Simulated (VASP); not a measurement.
Set up this calculation in VASP 6.6.1, as the native input.

```yaml
Task: single point
Functional: PBEsol
Potentials_or_basis: VASP PAW PBE potentials, release 64 (Cs_sv, Cl)
Cutoff: 500 eV
k_mesh: 6 × 6 × 6
Occupations: gaussian, width 0.05 eV
Spin: no spin polarisation
Dipole_correction: no
Further_INCAR_settings: ALGO = Normal; EDIFF = 1e-06; NBANDS = 15
```

The structure of CsCl lies in POSCAR:

```
CsCl
1.0
   -0.3705391844      3.3348526595      3.3348526595
    3.3348526595     -0.3705391844      3.3348526595
    3.3348526595      3.3348526595     -0.3705391844
Cs Cl
1 1
Direct
    0.0000000000      0.0000000000      0.0000000000
    0.5000000000      0.5000000000      0.5000000000
```

This cell differs from its parent crystal: ratio of the length along [111] to the lengths across it x 0.85, volume and fractional coordinates fixed.

One way to write it, as run:

INCAR

```
SYSTEM = CsCl
  ALGO = Normal
  EDIFF = 1E-6
  ENCUT = 500
  GGA = PS
  GGA_COMPAT = .FALSE.
  ISIF = 2
  ISMEAR = 0
  LASPH = .TRUE.
  LCHARG = .TRUE.
  LELF = .TRUE.
  LREAL = .FALSE.
  LVHAR = .TRUE.
  LWAVE = .FALSE.
  NBANDS = 15
  NELM = 120
  PREC = Accurate
  SIGMA = 0.05
```

KPOINTS

```
k-points
0
G
  6 6 6
  0 0 0
```

Potentials or basis: VASP PAW PBE potentials, release 64 (Cs_sv, Cl).

Launch:

```sh
$ cat potpaw_PBE.64/Cs_sv/POTCAR potpaw_PBE.64/Cl/POTCAR > POTCAR
$ mpirun -np 1 vasp_std > vasp.out
```

It gave:

```yaml
Pressure: -0.9 GPa
Band_gap_on_the_k_mesh: 4.63 eV, direct
```

Caveat: the PAW data sets were made with another functional, which shifts forces and pressure a little; spin-orbit coupling is left out, which moves the levels of the heavy elements.

It took 58 s on 1 thread of AMD EPYC 7R13, with other jobs on the host, peak memory 0.19 GiB.
